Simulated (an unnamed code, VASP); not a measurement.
## One calculation of TiAl3, two programs

The input INCAR:

```
  ALGO = Fast
  EDIFF = 1E-6
  ENCUT = 520
  GGA = PS
  ISIF = 2
  ISMEAR = 0
  LASPH = True
  LCHARG = True
  LELF = True
  LREAL = False
  LVHAR = True
  LWAVE = False
  NBANDS = 18
  NELM = 100
  PREC = Accurate
  SIGMA = 0.15
```

KPOINTS

```
k-points
0
Gamma
  12 12 12
```

POSCAR

```
TiAl3
1.0
    3.9483448106      0.0000000000      0.0000000000
    0.0000000000      3.9483448106      0.0000000000
    0.0000000000      0.0000000000      3.9483448106
Ti Al
1 3
Direct
   -0.1215699294      0.0000000000      0.0000000000
    0.5000000000      0.5000000000      0.0000000000
    0.5000000000      0.0000000000      0.5000000000
    0.0000000000      0.5000000000      0.5000000000
```

Input for the unnamed code:

```yaml
crystal:
  lattice:
    - [3.9483448106, 0.0, 0.0]
    - [0.0, 3.9483448106, 0.0]
    - [0.0, 0.0, 3.9483448106]
  atoms:
    - { symbol: Ti, position: [-0.1215699294, 0.0, 0.0] }
    - { symbol: Al, position: [0.5, 0.5, 0.0] }
    - { symbol: Al, position: [0.5, 0.0, 0.5] }
    - { symbol: Al, position: [0.0, 0.5, 0.5] }
basis:
  ecutwfc: 420
kpoints:
  mp_grid: { grid: [12, 12, 12] }
hamiltonian:
  xc: pbesol
scf:
  occupations: { method: gaussian, width: 0.15 }
output:
  forces: true
  stress: true
  eigenvalues: true
```

Alike in both runs: task single point; functional PBEsol; k mesh 12 × 12 × 12; occupations gaussian, width 0.15 eV; no spin polarisation.

```csv
,VASP,unnamed code
version,VASP 6.6.1,unnamed code
potentials or method,"VASP PAW PBE potentials, release 64 (Ti_sv, Al)","scalar-relativistic, plane waves, PAW"
plane-wave cutoff (eV),520,420
valence electrons in the cell,21,21
```

```tsv
	VASP	unnamed code	unnamed code less VASP
gap on the k mesh at the Fermi level (eV)	none	none	-
pressure (GPa)	7.4	7.4	-0.05
traceless stress, the component that is largest in VASP (GPa)	1.17	1.18	+0.011
rms of the force components (eV/Å)	1.600	1.596	-0.0040
```

VASP's potentials were made for PBE, not for PBEsol. Atom by atom the forces differ by 0.004 eV/Å (rms over components). A gap of «none» marks a metal or a gap that the smearing closes.

How long it took:

- unnamed code: 7.4 s of wall time on 1 thread of an Intel Xeon 6975P-C (Granite Rapids), started by `dft run input.yaml --threads 1 --pin off --max-ram 2560MiB --backend cpu --events-out ev --progress --plain --runs-dir out`.

Each time is that of a single run on a host shared with other jobs, which can slow it. A run may also have computed things that aren't shown. The unnamed code was a development build.
